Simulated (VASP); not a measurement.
A run of VASP 6.6.1 is set up as follows.

The input POSCAR:

```
Rb3ZnF6
1.0
    0.0000000000      6.0619664662      0.0000000000
    6.0619664662      0.0000000000      0.0000000000
    3.0309832331      3.0309832331     -4.9662500033
Rb F Zn
3 6 1
Direct
    0.5000000000      0.5000000000      0.0000000000
    0.7500000000      0.2500000000      0.5000000000
    0.2500000000      0.7500000000      0.5000000000
    0.2197914303      0.2197914303      0.5604171394
    0.7802085697      0.7802085697      0.4395828606
    0.0000000000      0.3064975285      0.0000000000
    0.3064975285      0.0000000000      0.0000000000
    0.0000000000      0.6935024715      0.0000000000
    0.6935024715      0.0000000000      0.0000000000
    0.0000000000      0.0000000000      0.0000000000
```

Contents of INCAR.step1:

```
ALGO = Normal
EDIFF = 1E-4
ENCUT = 520
GGA = PE
ISMEAR = -1
LASPH = True
LCHARG = False
LREAL = False
LWAVE = True
NBANDS = 52
NELM = 60
PREC = Accurate
SIGMA = 0.0871
```

Contents of INCAR.step2:

```
ALGO = Normal
EDIFF = 1E-6
ENCUT = 520
ISIF = 2
ISMEAR = -1
ISTART = 1
LASPH = True
LCHARG = False
LMIXTAU = True
LREAL = False
LWAVE = False
METAGGA = R2SCAN
NBANDS = 52
NELM = 60
PREC = Accurate
SIGMA = 0.0871
```

KPOINTS

```
k-points
0
Gamma
  6 6 6
```

Potentials or basis: VASP PAW PBE potentials, release 64 (Rb_sv, F, Zn).

Launch:

```bash
$ cat potpaw_PBE.64/Rb_sv/POTCAR potpaw_PBE.64/F/POTCAR potpaw_PBE.64/Zn/POTCAR > POTCAR
$ cp INCAR.step1 INCAR
$ mpirun -np 1 vasp_std > vasp.out
$ cp INCAR.step2 INCAR
$ mpirun -np 1 vasp_std > vasp.out
```

(1) Predict the largest force.

(2) What does it give for the pressure?

## Answers

(1) 0.171 eV/Å.

(2) 0.3 GPa.

Caveat: the PAW data sets were made with another functional, which shifts forces and pressure a little; an odd number of electrons without spin polarisation forces a metal; a magnetic or distorted state may lie lower.

Time and hardware: the r2SCAN single point behind this (10 atoms in its input) took 12 min (wall time) on one MPI rank of AMD EPYC 9R45 (Zen 5). The host was shared, so the time is rough.
